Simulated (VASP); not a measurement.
Input of a VASP 6.6.1 run:

INCAR

```
PREC = Accurate
ENCUT = 500
EDIFF = 1E-6
ISMEAR = 0
SIGMA = 0.1
LREAL = False
LASPH = True
NELM = 200
ALGO = Normal
ISIF = 2
LWAVE = False
LCHARG = False
ISPIN = 2
MAGMOM = 0 1 0 0
LORBIT = 11
LMAXMIX = 6
GGA = PE
NBANDS = 30
GGA_COMPAT = False
```

The input KPOINTS:

```
regular mesh
0
Gamma
  6 6 6
```

POSCAR

```
NdZrS2
1.0
    1.8783492948      1.0844654710      6.8040547518
   -1.8783492948      1.0844654710      6.8040547518
    0.0000000000     -2.1689309419      6.8040547518
Nd Zr S
1 1 2
Direct
    0.6519664784      0.6519664784      0.6519664784
    0.8267934721      0.8267934721      0.8267934721
    0.4153162155      0.4153162155      0.4153162155
    0.2312684140      0.2312684140      0.2312684140
```

Potentials or basis: VASP PAW PBE potentials, release 64 (Nd_3, Zr_sv, S), 4f in core.

Launch:

```console
$ cat potpaw_PBE.64/Nd_3/POTCAR potpaw_PBE.64/Zr_sv/POTCAR potpaw_PBE.64/S/POTCAR > POTCAR
$ mpirun -np 1 vasp_std > vasp.out
```

Predict the net moment.

0.00 μB per cell.

Predict the largest force.

0.097 eV/Å.

Predict the pressure.

0.1 GPa.

Stress tensor (GPa, compression positive):
```
 0.23  0.00  0.00
 0.00  0.23  0.00
 0.00  0.00 -0.07
```

Caveat: the magnetic or orbital state may not be the lowest; the moments typed at the start vanished in this run.

Timing: the PBE single point behind this (4 atoms in its input) took 6.3 min on one MPI rank of AMD EPYC 7R13 (Zen 3). The host was shared with other jobs, which can slow a run.
